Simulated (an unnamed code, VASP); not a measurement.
**PdCl4 in VASP and in the unnamed code**

```xyz
10
Lattice="-2.8593 0.0404 0.0038 0.0135 0.0007 -10.3178 0.2182 -15.2064 0.0005" Properties=species:S:1:pos:R:3 pbc="T T T"
Pd   -1.2084  -11.4006   -5.2150
Pd   -1.4188   -3.7647   -5.0979
Cl   -1.1895   -9.8574   -3.5135
Cl   -1.3887   -2.1855   -3.4298
Cl   -1.2281  -13.1038   -3.6738
Cl   -1.4405   -5.4334   -3.5197
Cl   -1.1875   -9.6980   -6.7574
Cl   -1.3971   -2.0977   -6.6782
Cl   -1.2292  -12.9421   -6.9164
Cl   -1.4497   -5.3432   -6.7661
```

Change from the starting cell: cell x2, atoms moved at random (sigma 0.15 Å) and cell strained at random (1.5 %), then relaxed without symmetry.

Alike in both runs: functional PBE; k mesh 8 × 2 × 2; occupations gaussian, width 0.2 eV; no spin polarisation.

The unnamed code relaxed the structure, and its values are those at the end. VASP's run is a single point on that final structure, the one shown.

```csv
,VASP,unnamed code
version,VASP 6.6.1,unnamed code
potentials or method,"VASP PAW PBE potentials, release 64 (Pd, Cl), cutoff 520 eV","scalar-relativistic, plane waves, PAW"
valence electrons in the cell,76,92
```

```tsv
	VASP	unnamed code	unnamed code less VASP
gap on the k mesh at the Fermi level (eV)	none	none	-
rms of the force components (eV/Å)	0.016	0.004	-0.0125
```

A gap of «none» marks a metal or a gap that the smearing closes. With one functional, cell and mesh, what is left measures potentials, basis and numerics. VASP's potentials hold 76 valence electrons a cell and the unnamed code's 92, so a difference there can come from the potentials and not from the codes.

Run times:

|  | VASP | unnamed code |
| --- | --- | --- |
| wall time | not given | 261 s |
| run on | 1 core | 1 thread |
| processor | Intel Xeon 6975P-C (Granite Rapids) | Arm Neoverse V2 |
| launch command | `mpirun -np 1 vasp_std > vasp.out` | `dft run input.yaml --threads 1 --pin off --max-ram 2560MiB --backend cpu --events-out ev --progress --plain --runs-dir out` |

Each run was timed once on a host shared with other jobs, which can slow it. The unnamed code's time covers its whole relaxation, of 6 steps. The unnamed code was a development build.
